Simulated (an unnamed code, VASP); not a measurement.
One calculation of InAs, two programs

```xyz
2
Lattice="-0.0328 3.0414 3.0414 3.0414 -0.0328 3.0414 3.0414 3.0414 -0.0328" Properties=species:S:1:pos:R:3 pbc="T T T"
In   -0.0053   -0.0053   -0.0053
As    1.5178    1.5178    1.5178
```

Change from the starting cell: strained cell.

Alike in both runs: functional PBEsol; k mesh 12 × 12 × 12; occupations gaussian, width 0.1 eV; no spin polarisation.

The unnamed code relaxed the structure, and its values are those at the end. VASP's run is a single point on that final structure, the one shown.

|  | VASP | unnamed code |
| --- | --- | --- |
| version | VASP 6.6.1 | unnamed code |
| potentials or method | VASP PAW PBE potentials, release 64 (In_d, As), cutoff 500 eV | scalar-relativistic, plane waves, PAW |
| valence electrons in the cell | 18 | 28 |

VASP gave:

```
gap on the k mesh at the Fermi level (eV) : none
pressure (GPa)                            : -0.7
```

What did the unnamed code give for the same quantities?

gap on the k mesh at the Fermi level (eV): none; pressure (GPa): -0.8.

VASP's potentials were made for PBE, not for PBEsol. A gap of «none» marks a metal or a gap that the smearing closes. With one functional, cell and mesh, what is left measures potentials, basis and numerics. VASP's potentials hold 18 valence electrons a cell and the unnamed code's 28, so a difference there can come from the potentials and not from the codes. The unnamed code's warnings: stress scf threshold loose.

Run times:

|  | unnamed code | VASP |
| --- | --- | --- |
| wall time | 3.9 s | not given |
| run on | 4 threads | 1 core |
| processor | Intel Xeon 6975P-C (Granite Rapids) | Intel Xeon 8259CL |
| launch command | `dft run input.yaml --threads 4 --pin off --max-ram 10240MiB --backend cpu --events-out ev --progress --plain --runs-dir out` | `mpirun -np 1 vasp_std > vasp.out` |

Each time is that of a single run on a host shared with other jobs, which can slow it. The unnamed code's time covers its whole relaxation, of 2 steps. The unnamed code was a development build. These times show the scale of the cost.
